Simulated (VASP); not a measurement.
Input of a VASP 6.6.1 run:

File INCAR:

```
PREC = Accurate ; ENCUT = 520
EDIFF = 1E-6 ; ISMEAR = -1
SIGMA = 0.05 ; LREAL = False
LASPH = True ; NELM = 60
ALGO = Normal ; ISIF = 2
LWAVE = False ; LCHARG = False
GGA = PE ; NBANDS = 8
```

Contents of KPOINTS:

```
Automatic mesh
0
Gamma
  13 13 13
```

File POSCAR:

```
Sb
1.0
    3.1379249248      0.0000000000      0.0000000000
    0.0000000000      3.1379249248      0.0000000000
    0.0000000000      0.0000000000      3.1379249248
Sb
1
Direct
    0.0000000000      0.0000000000      0.0000000000
```

Potentials or basis: VASP PAW PBE potentials, release 64 (Sb).

Launch:

```console
$ cat potpaw_PBE.64/Sb/POTCAR > POTCAR
$ mpirun -np 1 vasp_std > vasp.out
```

What does it give for the pressure?

-1.6 GPa.

The PBE single point behind this took 3.9 s on one MPI rank of Intel Xeon 6975P-C (Granite Rapids). The host was shared with other jobs.
